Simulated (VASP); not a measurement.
Input of a VASP 6.6.1 run:

Contents of INCAR:

```
PREC = Accurate
ENCUT = 520
EDIFF = 1E-7
ISMEAR = 0
SIGMA = 0.15
LREAL = False
LASPH = True
NELM = 80
ALGO = Fast
ISIF = 2
LWAVE = False
LCHARG = True
GGA = PS
LELF = True
LVHAR = True
NBANDS = 13
```

Contents of KPOINTS:

```
regular mesh
0
Gamma
  22 22 22
```

File POSCAR:

```
AlCo
1.0
    3.0695617701      0.0000000000      0.0000000000
    0.0000000000      2.8225855357      0.0000000000
    0.0000000000      0.0000000000      2.8225855357
Al Co
1 1
Direct
    0.0000000000      0.0000000000      0.0000000000
    0.5000000000      0.5000000000      0.5000000000
```

Potentials or basis: VASP PAW PBE potentials, release 64 (Al, Co).

Run with:

```console
$ cat potpaw_PBE.64/Al/POTCAR potpaw_PBE.64/Co/POTCAR > POTCAR
$ mpirun -np 1 vasp_std > vasp.out
```

(1) What does it give for the pressure?

(2) What does it give for the band gap on the k mesh?

## Answers

(1) -12.8 GPa.

(2) zero (bands 6 and 7 overlap by 2.61 eV).

Caveat: the cell differs from its parent crystal (strain +0.0875 x Voigt [1, 0, 0, 0, 0, 0]); the cell stands under tension; the PAW data sets were made with another functional, which shifts forces and pressure a little; the run has no spin polarisation.

Time and hardware: the PBEsol single point behind this (2 atoms in its input) needed 2.9 min of wall time on one MPI rank of Intel Xeon Platinum 8259CL (Skylake/Cascade Lake). The host was shared, so the time is rough.
